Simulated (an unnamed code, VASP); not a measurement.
**Two plane-wave programs on BO**

```xyz
2
Lattice="1.1959 0.6905 4.8231 -1.1959 0.6905 4.8231 0.0000 -1.3809 4.8231" Properties=species:S:1:pos:R:3 pbc="T T T"
B     0.0000    0.0000    3.8636
O     0.0000    0.0000   14.1096
```

Alike in both runs: functional PBE; k mesh 24 × 24 × 24; occupations gaussian, width 0.1 eV; no spin polarisation.

The unnamed code relaxed the structure, and its values are those at the end. VASP's run is a single point on that final structure, the one shown.

|  | VASP | unnamed code |
| --- | --- | --- |
| version | VASP 6.6.1 | unnamed code |
| potentials or method | VASP PAW PBE potentials, release 64 (B, O) | scalar-relativistic, plane waves, PAW |
| plane-wave cutoff (eV) | 520 | 420 |
| valence electrons in the cell | 9 | 9 |

|  | VASP | unnamed code | unnamed code less VASP |
| --- | --- | --- | --- |
| gap on the k mesh at the Fermi level (eV) | none | none | - |
| pressure (GPa) | 0.5 | 0.0 | -0.49 |
| rms of the force components (eV/Å) | 0.008 | 0.000 | -0.0081 |

A gap of «none» marks a metal or a gap that the smearing closes. With one functional, cell and mesh, what is left measures potentials, basis and numerics.

Run times:

|  | unnamed code | VASP |
| --- | --- | --- |
| wall time | 7.3 min | not given |
| run on | 1 thread | 1 core |
| processor | Arm Neoverse V2 | AMD EPYC 9R45 (Zen 5) |
| launch command | `dft run input.yaml --threads 1 --pin off --max-ram 2048MiB --backend cpu --events-out ev --progress --plain --runs-dir out` | `mpirun -np 1 vasp_std > vasp.out` |

Each time is that of a single run on a shared host, so it is rough. The unnamed code's time covers its whole relaxation, of 15 steps. The unnamed code was a development build.
